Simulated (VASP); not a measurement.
Write the native input for VASP 6.6.1 that does the following.

- Task: single point
- Functional: PBEsol
- Potentials or basis: VASP PAW PBE potentials, release 64 (W_sv, C)
- Cutoff: 600 eV
- k mesh: 12 × 12 × 11
- Occupations: fermi-dirac, width 0.1 eV
- Spin: no spin polarisation
- Dipole correction: no
- Further INCAR settings: ALGO = Normal; EDIFF = 1e-06; NBANDS = 16

The structure of WC lies in POSCAR:

```
WC
1.0
    2.8446406998      0.0000000000      0.0000000000
   -1.4223203499      2.4635312710      0.0000000000
    0.0000000000      0.0000000000      2.9613102803
W C
1 1
Direct
    0.0000000000      0.0000000000      0.0000000000
    0.6666666667      0.3333333333      0.5000000000
```

One way to write it, as run:

INCAR

```
SYSTEM = WC
PREC     = Accurate       ! precision mode
ENCUT    = 600            ! plane-wave cutoff, eV
EDIFF    = 1E-6           ! SCF threshold, eV
ISMEAR   = -1             ! smearing method
SIGMA    = 0.1            ! smearing width, eV
LREAL    = .FALSE.        ! projectors in reciprocal space
LASPH    = .TRUE.         ! aspherical terms in the spheres
NELM     = 120            ! most SCF steps
ALGO     = Normal         ! electronic algorithm
ISIF     = 2              ! what is computed and relaxed
LWAVE    = .FALSE.        ! write WAVECAR
LCHARG   = .TRUE.         ! write CHGCAR
GGA      = PS             ! functional
LELF     = .TRUE.         ! ELF
LVHAR    = .TRUE.       
NBANDS   = 16             ! bands
GGA_COMPAT= .FALSE.
```

KPOINTS

```
Automatic mesh
0
G
  12 12 11
  0 0 0
```

Potentials or basis: VASP PAW PBE potentials, release 64 (W_sv, C).

Launch:

```sh
$ cat potpaw_PBE.64/W_sv/POTCAR potpaw_PBE.64/C/POTCAR > POTCAR
$ mpirun -np 1 vasp_std > vasp.out
```

Results of the run:

The pressure is -3.8 GPa. The band gap on the k mesh is zero (bands 9 and 10 overlap by 1.21 eV).

Caveat: the stress differs along the axes, from -35 to 12 GPa; the PAW data sets were made with another functional, which shifts forces and pressure a little; spin-orbit coupling is left out, which moves the levels of the heavy elements.

Run time: 28 s on 1 thread of Intel Xeon 8481C, with other jobs on the host, peak memory 0.18 GiB.
